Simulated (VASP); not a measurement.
# SrO (Fm-3m) in VASP: notebook

SrO is run at these levels: LDA, PBE, r2SCAN; tasks: single point.

Program: VASP 6.6.1. These are calculated values, not measurements. Logs are shortened: lines on timing, memory, paths and dates and some standing lists are left out, and cuts for length are marked.

### Step 1. The cell of the first run

Symmetry: Fm-3m, No. 225, cubic system. Conventional cell: a = 5.160 Å, b = 5.160 Å, c = 5.160 Å, α = 90.00°, β = 90.00°, γ = 90.00°. Within 3.4 Å of Sr (site symmetry m-3m) lie 6 O at 2.58 Å. O (site symmetry m-3m) has 6 Sr at 2.58 Å within 3.4 Å.

### Step 2. Single point, LDA

INCAR

```
PREC     = Accurate       # precision mode
ENCUT    = 600            # plane-wave cutoff, eV
EDIFF    = 1E-6           # SCF threshold, eV
ISMEAR   = 0              # smearing method
SIGMA    = 0.03           # smearing width, eV
LREAL    = F              # projectors in reciprocal space
LASPH    = T              # aspherical terms in the spheres
NELM     = 120            # most SCF steps
ALGO     = Normal         # electronic algorithm
ISIF     = 2              # what is computed and relaxed
LWAVE    = F              # write WAVECAR
LCHARG   = F              # write CHGCAR
GGA      = CA             # functional
NBANDS   = 15             # bands
GGA_COMPAT= F
```

KPOINTS

```
regular mesh
0
Gamma
  8 8 8
```

POSCAR

```
SrO
1.0
    0.0000000000      2.5800000000      2.5800000000
    2.5800000000      0.0000000000      2.5800000000
    2.5800000000      2.5800000000      0.0000000000
Sr O
1 1
Direct
    0.0000000000      0.0000000000      0.0000000000
    0.5000000000      0.5000000000      0.5000000000
```

Potentials or basis: VASP PAW LDA potentials, release 64 (Sr_sv, O).

Started as:

```console
cat potpaw_LDA.64/Sr_sv/POTCAR potpaw_LDA.64/O/POTCAR > POTCAR
mpirun -np 1 vasp_std > vasp.out
```

OUTCAR:

```text
PREC = Accurate
   ENCUT = 600
   EDIFF = 1E-6
   ISMEAR = 0
   LREAL = F
   LASPH = T
   NELM = 120
   ISIF = 2
   GGA = CA

 ion  position               nearest neighbor table
   1  0.000  0.000  0.000-   2 2.58   2 2.58   2 2.58   2 2.58   2 2.58   2 2.58
   2  0.500  0.500  0.500-   1 2.58   1 2.58   1 2.58   1 2.58   1 2.58   1 2.58

  LATTYP: Found a face centered cubic cell.
 ALAT       =     5.1600000000

  Lattice vectors:

 A1 = (   0.0000000000,   2.5800000000,   2.5800000000)
 A2 = (   2.5800000000,   0.0000000000,   2.5800000000)
 A3 = (   2.5800000000,   2.5800000000,   0.0000000000)

Analysis of symmetry for initial positions (statically):
=====================================================================
 Subroutine PRICEL returns:
 Original cell was already a primitive cell.

 Routine SETGRP: Setting up the symmetry group for a
 face centered cubic supercell.

 Subroutine GETGRP returns: Found 48 space group operations
 (whereof 48 operations were pure point group operations)
 out of a pool of 48 trial point group operations.

The static configuration has the point symmetry O_h .

Analysis of symmetry for dynamics (positions and initial velocities):
=====================================================================
 Subroutine PRICEL returns:
 Original cell was already a primitive cell.

 Routine SETGRP: Setting up the symmetry group for a
 face centered cubic supercell.

 Subroutine GETGRP returns: Found 48 space group operations
 (whereof 48 operations were pure point group operations)
 out of a pool of 48 trial point group operations.

The dynamic configuration has the point symmetry O_h .

 Subroutine INISYM returns: Found 48 space group operations
 (whereof 48 operations are pure point group operations),
 and found     1 'primitive' translations

----------------------------------------------------------------------------------------

                                     Primitive cell

  volume of cell :      34.3470

  direct lattice vectors                    reciprocal lattice vectors
     0.000000000  2.580000000  2.580000000    -0.193798450  0.193798450  0.193798450
     2.580000000  0.000000000  2.580000000     0.193798450 -0.193798450  0.193798450
     2.580000000  2.580000000  0.000000000     0.193798450  0.193798450 -0.193798450

  length of vectors
     3.648670991  3.648670991  3.648670991     0.335668761  0.335668761  0.335668761

  position of ions in fractional coordinates (direct lattice)
     0.000000000  0.000000000  0.000000000
     0.500000000  0.500000000  0.500000000

  ion indices of the primitive-cell ions
   primitive index   ion index
                 1           1
                 2           2

----------------------------------------------------------------------------------------

 KPOINTS: regular mesh

Automatic generation of k-mesh.
 Grid dimensions read from file:
 generate k-points for:    8    8    8

 Generating k-lattice:

  Cartesian coordinates                     Fractional coordinates (reciprocal lattice)
    -0.024224806  0.024224806  0.024224806     0.125000000  0.000000000  0.000000000
     0.024224806 -0.024224806  0.024224806     0.000000000  0.125000000  0.000000000
     0.024224806  0.024224806 -0.024224806     0.000000000  0.000000000  0.125000000

  Length of vectors
     0.041958595  0.041958595  0.041958595

  Shift w.r.t. Gamma in fractional coordinates (k-lattice)
     0.000000000  0.000000000  0.000000000

 Subroutine IBZKPT returns following result:
 ===========================================

 Found     29 irreducible k-points:

 Following reciprocal coordinates:
            Coordinates               Weight
  0.000000  0.000000  0.000000      1.000000
  0.125000  0.000000  0.000000      8.000000
  0.250000  0.000000  0.000000      8.000000
  0.375000  0.000000  0.000000      8.000000
  0.500000  0.000000  0.000000      4.000000
  0.125000  0.125000  0.000000      6.000000
[... 16 lines left out ...]
  0.500000  0.250000  0.125000     48.000000
 -0.375000  0.250000  0.125000     24.000000
 [... further k-points ...]
   k-points           NKPTS =     29   k-points in BZ     NKDIM =     29   number of bands    NBANDS=     15
   number of dos      NEDOS =    301   number of ions     NIONS =      2
   total plane-waves  NPLWV =  27000
   dimension x,y,z NGX =    30 NGY =   30 NGZ =   30
   dimension x,y,z NGXF=    60 NGYF=   60 NGZF=   60
   ions per type =               1   1
   NGX,Y,Z   is equivalent  to a cutoff of  13.67, 13.67, 13.67 a.u.
   NGXF,Y,Z  is equivalent  to a cutoff of  27.34, 27.34, 27.34 a.u.
 SYSTEM =  unknown system
   PREC   = accura    normal or accurate (medium, high low for compatibility)
   ISTART =      0    job   : 0-new  1-cont  2-samecut
   ICHARG =      2    charge: 1-file 2-atom 10-const
   ISPIN  =      1    spin polarized calculation?
   LNONCOLLINEAR =      F non collinear calculations
   LSORBIT =      F    spin-orbit coupling
   LASPH  =      T    aspherical Exc in radial PAW
   ENCUT  =  600.0 eV  44.10 Ry    6.64 a.u.   7.29  7.29  7.29*2*pi/ulx,y,z
   NELM   =    120;   NELMIN=  2; NELMDL= -5     # of ELM steps
   EDIFF  = 0.1E-05   stopping-criterion for ELM
   LREAL  =      F    real-space projection
   EDIFFG = 0.1E-04   stopping-criterion for IOM
   NSW    =      0    number of steps for IOM
   IBRION =     -1    ionic relax: 0-MD 1-quasi-New 2-CG
   NFREE  =      0    steps in history (QN), initial steepest desc. (CG)
   ISIF   =      2    stress and relaxation
   ISYM   =      2    0-nonsym 1-usesym 2-fastsym
   POTIM  = 0.5000    time-step for ionic-motion
   TEBEG  =    0.0;   TEEND  =   0.0 temperature during run
   PSTRESS=    0.0 pullay stress
   NELECT =      16.0000    total number of electrons
   NUPDOWN=      -1.0000    fix difference up-down
   EMIN   =  10.00;   EMAX   =-10.00  energy-range for DOS
   EFERMI =   0.00;   METHOD = LEGACY
   ISMEAR =     0;   SIGMA  =   0.03  broadening in eV -4-tet -1-fermi 0-gaus
   EFERMI_NEDOS =   21; number of points for ismear=-14 and -15
   IALGO  =     38    algorithm
   IMIX   =      4    mixing-type and parameters
     AMIX     =   0.40;   BMIX     =  1.00
     AMIX_MAG =   1.60;   BMIX_MAG =  1.00
  volume/ion in A,a.u.               =      17.17       115.89
  Fermi-wavevector in a.u.,A,eV,Ry     =   1.269069  2.398192 21.912663  1.610535
  Thomas-Fermi vector in A             =   2.402130
   LORBIT       =      0    0 simple, 1 ext, 2 COOP (PROOUT), +10 PAW based schemes
   GGA     = CA    functional components
   LHFCALC =     F    Hartree Fock is set to
   AEXX    =    0.0000 exact exchange contribution
   IVDW    =     0    specifies the selected vdW correction
   LEPSILON=     F    determine dielectric tensor
   LRPA    =     F    only Hartree local field effects (RPA)
 non-spin polarized calculation
 Gauss-broadening in eV      SIGMA  =   0.03
  energy-cutoff  :      600.00
  volume of cell :       34.35
 maximum number of plane-waves:      1162
 NGX is ok and might be reduce to    30

 number of electron      15.9999998 magnetization

 Free energy of the ion-electron system (eV)
  ---------------------------------------------------
  ext. energy  EPLUGINS =         0.00000000
  ---------------------------------------------------
  free energy    TOTEN  =       -13.36679263 eV

  energy without entropy =      -13.36679263  energy(sigma->0) =      -13.36679263

 E-fermi :   1.4531     XC(G=0): -10.4781

 val. band max:        1.2911142532   @ k =   0.0000   0.0000   0.0000
 cond. band min:       4.3994487516   @ k =   0.5000   0.5000   0.0000
 fundamental gap:      3.1083344984
 Fermi energy:         1.4530613143

 k-point     1 :       0.0000    0.0000    0.0000
  band No.  band energies     occupation
      1     -30.8279      2.00000
      2     -13.4550      2.00000
      3     -12.5654      2.00000
      4     -12.5654      2.00000
      5     -12.5654      2.00000
      6       1.2911      2.00000
      7       1.2911      2.00000
      8       1.2911      2.00000
      9       5.0191      0.00000
     10       7.3742      0.00000
     11       7.3742      0.00000
     12       7.3742      0.00000
     13       9.5741      0.00000
     14       9.5741      0.00000
     15      13.6866      0.00000

 k-point     2 :       0.1250    0.0000    0.0000
  band No.  band energies     occupation
      1     -30.8079      2.00000
      2     -13.8704      2.00000
      3     -12.5779      2.00000
      4     -12.5779      2.00000
      5     -12.1976      2.00000
      6       0.8201      2.00000
      7       1.0931      2.00000
      8       1.0931      2.00000
      9       5.7265      0.00000
     10       7.2151      0.00000
     11       7.6814      0.00000
     12       7.6814      0.00000
     13       9.9802      0.00000
     14       9.9802      0.00000
     15      14.6968      0.00000

 k-point     3 :       0.2500    0.0000    0.0000
  band No.  band energies     occupation
      1     -30.7593      2.00000
      2     -14.4721      2.00000
      3     -12.6077      2.00000
      4     -12.6077      2.00000
      5     -11.7112      2.00000
      6      -0.0242      2.00000
      7       0.6665      2.00000
      8       0.6665      2.00000
      9       7.1137      0.00000
     10       7.2878      0.00000
     11       8.5163      0.00000
     12       8.5163      0.00000
     13      10.9954      0.00000
     14      10.9954      0.00000
     15      16.7306      0.00000

 k-point     4 :       0.3750    0.0000    0.0000
  band No.  band energies     occupation
      1     -30.7100      2.00000
      2     -14.9119      2.00000
      3     -12.6369      2.00000
      4     -12.6369      2.00000
      5     -11.3870      2.00000
      6      -0.6868      2.00000
      7       0.2936      2.00000
      8       0.2936      2.00000
      9       7.4594      0.00000
     10       8.7758      0.00000
     11       9.5376      0.00000
     12       9.5376      0.00000
     13      12.2662      0.00000
     14      12.2662      0.00000
     15      16.5501      0.00000
[... 307 lines left out ...]
 k-point    22 :       0.3750    0.2500    0.1250
  band No.  band energies     occupation
      1     -30.7239      2.00000
      2     -14.4982      2.00000
      3     -12.8289      2.00000
      4     -12.6681      2.00000
      5     -11.7497      2.00000
      6      -0.2022      2.00000
      7       0.5898      2.00000
      8       1.0077      2.00000
      9       6.1992      0.00000
     10       7.6081      0.00000
     11       9.3974      0.00000
     12       9.7556      0.00000
     13      11.1628      0.00000
     14      11.9319      0.00000
     15      17.5310      0.00000

 k-point    23 :       0.5000    0.2500    0.1250
  band No.  band energies     occupation
      1     -30.6847      2.00000
      2     -14.6749      2.00000
      3     -12.9366      2.00000
      4     -12.7420      2.00000
      5     -11.6707      2.00000
      6      -0.2807      2.00000
      7       0.3554      2.00000
      8       0.7612      2.00000
      9       6.7030      0.00000
     10       8.2799      0.00000
     11      10.0781      0.00000
     12      10.2598      0.00000
     13      12.2665      0.00000
     14      13.1829      0.00000
     15      15.2440      0.00000

 k-point    24 :      -0.3750    0.2500    0.1250
  band No.  band energies     occupation
      1     -30.6684      2.00000
      2     -14.7447      2.00000
      3     -12.9603      2.00000
      4     -12.7958      2.00000
      5     -11.6395      2.00000
      6      -0.3193      2.00000
      7       0.4223      2.00000
      8       0.4979      2.00000
      9       7.5071      0.00000
     10       7.8566      0.00000
     11      10.4733      0.00000
     12      10.6866      0.00000
     13      12.8082      0.00000
     14      14.0500      0.00000
     15      14.2943      0.00000

 [... further k-points ...]

------------------------ aborting loop because EDIFF is reached ----------------------------------------

  FORCE on cell =-STRESS in cart. coord.  units (eV):
  Direction    XX          YY          ZZ          XY          YZ          ZX
  --------------------------------------------------------------------------------------
  -------------------------------------------------------------------------------------
  Total       -0.9889187     -0.9889187     -0.9889187      0.0000000      0.0000000     -0.0000000
  in kB      -46.1298496    -46.1298496    -46.1298496      0.0000000      0.0000000     -0.0000000
  external PRESSURE =     -46.1298496 kB  Pullay stress =       0.0000000 kB

 VOLUME and BASIS-vectors are now :
 -----------------------------------------------------------------------------
  energy-cutoff  :      600.00
  volume of cell :       34.35
      direct lattice vectors                 reciprocal lattice vectors
     0.000000000  2.580000000  2.580000000    -0.193798450  0.193798450  0.193798450
     2.580000000  0.000000000  2.580000000     0.193798450 -0.193798450  0.193798450
     2.580000000  2.580000000  0.000000000     0.193798450  0.193798450 -0.193798450

 POSITION                                       TOTAL-FORCE (eV/Angst)
 -----------------------------------------------------------------------------------
      0.00000      0.00000      0.00000        -0.000000      0.000000     -0.000000
      2.58000      2.58000      2.58000         0.000000     -0.000000      0.000000
 -----------------------------------------------------------------------------------
    total drift:                                0.000000      0.000000      0.000000

  FREE ENERGIE OF THE ION-ELECTRON SYSTEM (eV)
  ---------------------------------------------------
  free  energy   TOTEN  =       -13.3667926302 eV

  energy  without entropy=      -13.3667926302  energy(sigma->0) =      -13.36679263
```

Wall time 15 s (1 thread of Intel Xeon 8481C, shared host); peak memory 0.16 GiB.

What came out:

- Free energy: -13.3668 eV
- Pressure: -4.6 GPa
- Band gap on the k mesh: 3.11 eV (least direct gap 3.20 eV)

Caveat: the cell stands under tension. A k mesh can miss the band edges.

### Step 3. Single point, PBE

INCAR

```
SYSTEM = SrO
  PREC = Accurate
  ENCUT = 600
  EDIFF = 1E-6
  ISMEAR = 0
  SIGMA = 0.03
  LREAL = .False.
  LASPH = .True.
  NELM = 120
  ALGO = Normal
  ISIF = 2
  LWAVE = .False.
  LCHARG = .False.
  GGA = PE
  NBANDS = 15
  GGA_COMPAT = .False.
```

KPOINTS

```
regular mesh
0
Gamma
  8 8 8
  0 0 0
```

POSCAR is that of step 2.

Potentials or basis: VASP PAW PBE potentials, release 64 (Sr_sv, O).

Started as:

```console
cat potpaw_PBE.64/Sr_sv/POTCAR potpaw_PBE.64/O/POTCAR > POTCAR
mpirun -np 1 vasp_std > vasp.out
```

It took 17 s on 1 thread of Intel Xeon 8481C, shared host; peak memory 0.18 GiB.

The run converged. Its results:

- Free energy: -12.0497 eV
- Pressure: 2.3 GPa
- Band gap on the k mesh: 3.27 eV (least direct gap 3.37 eV)

Levels at points of the mesh, in eV from the valence-band top:
| k point | band 5 | band 6 | band 7 | band 8 | band 9 | band 10 | band 11 | band 12 |
| --- | --- | --- | --- | --- | --- | --- | --- | --- |
| (0.00, 0.00, 0.00) | -14.07 | 0.00 | 0.00 | 0.00 | 3.91 | 6.19 | 6.19 | 6.19 |
| (0.50, 0.00, 0.00) | -12.89 | -2.15 | -1.12 | -1.12 | 6.51 | 8.37 | 8.79 | 8.79 |
| (0.50, 0.50, 0.00) | -14.43 | -0.45 | -0.10 | -0.10 | 3.27 | 7.73 | 10.11 | 10.29 |

A k mesh can miss the band edges.

### Step 4. Single point, r2SCAN

POSCAR is that of step 3.

INCAR.step1

```
PREC = Accurate
ENCUT = 660
ISMEAR = 0
SIGMA = 0.03
LREAL = False
LASPH = True
NELM = 120
NBANDS = 15
GGA = PE
ALGO = Normal
EDIFF = 1E-5
LWAVE = True
LCHARG = False
GGA_COMPAT = False
```

INCAR.step2

```
PREC = Accurate
ENCUT = 660
EDIFF = 1E-6
ISMEAR = 0
SIGMA = 0.03
LREAL = False
LASPH = True
NELM = 120
ALGO = Normal
ISIF = 2
LWAVE = False
LCHARG = True
METAGGA = R2SCAN
LMIXTAU = True
LELF = True
LVHAR = True
NBANDS = 15
ISTART = 1
GGA_COMPAT = False
```

KPOINTS

```
regular mesh
0
Gamma
  8 8 8
```

Started as:

```console
cat potpaw_PBE.64/Sr_sv/POTCAR potpaw_PBE.64/O/POTCAR > POTCAR
cp INCAR.step1 INCAR
mpirun -np 1 vasp_std > vasp.out
cp INCAR.step2 INCAR
mpirun -np 1 vasp_std > vasp.out
```

Wall time 67 s (1 thread of Intel Xeon 8481C, shared host); peak memory 0.2 GiB.

It converged, with:

```
Free energy            : -27.0600 eV
Pressure               : 0.4 GPa
Band gap on the k mesh : 3.75 eV (least direct gap 3.84 eV)
```

Levels at points of the mesh, in eV from the valence-band top:
```tsv
k point	band 4	band 5	band 6	band 7	band 8	band 9	band 10	band 11	band 12	band 13
(0.00, 0.00, 0.00)	-14.54	-14.54	0.00	0.00	0.00	4.58	6.76	6.76	6.76	9.05
(0.50, 0.00, 0.00)	-14.62	-13.53	-2.10	-1.11	-1.11	7.07	9.00	9.42	9.42	12.58
(0.50, 0.50, 0.00)	-14.89	-14.89	-0.45	-0.09	-0.09	3.75	8.44	10.85	11.02	11.63
```

Caveat: the PAW data sets were made with another functional, which shifts forces and pressure a little. A k mesh can miss the band edges.

### Step 5. Overview

| level | potentials or basis | cutoff (eV) | gap on the mesh (eV) | pressure (GPa) |
| --- | --- | --- | --- | --- |
| LDA | VASP PAW LDA potentials, release 64 (Sr_sv, O) | 600 | 3.11 | -4.6 |
| PBE | VASP PAW PBE potentials, release 64 (Sr_sv, O) | 600 | 3.27 | 2.3 |
| r2SCAN | VASP PAW PBE potentials, release 64 (Sr_sv, O) | 660 | 3.75 | 0.4 |

Alike in all rows: task single point; no spin polarisation; cell as given; k mesh 8 × 8 × 8; smearing gaussian 0.03 eV.

Caveats: the cell stands under tension (at least some runs); the PAW data sets were made with another functional, which shifts forces and pressure a little (at least some runs).

Total energies depend on the potentials used, so only differences within one code and one set of settings carry meaning.
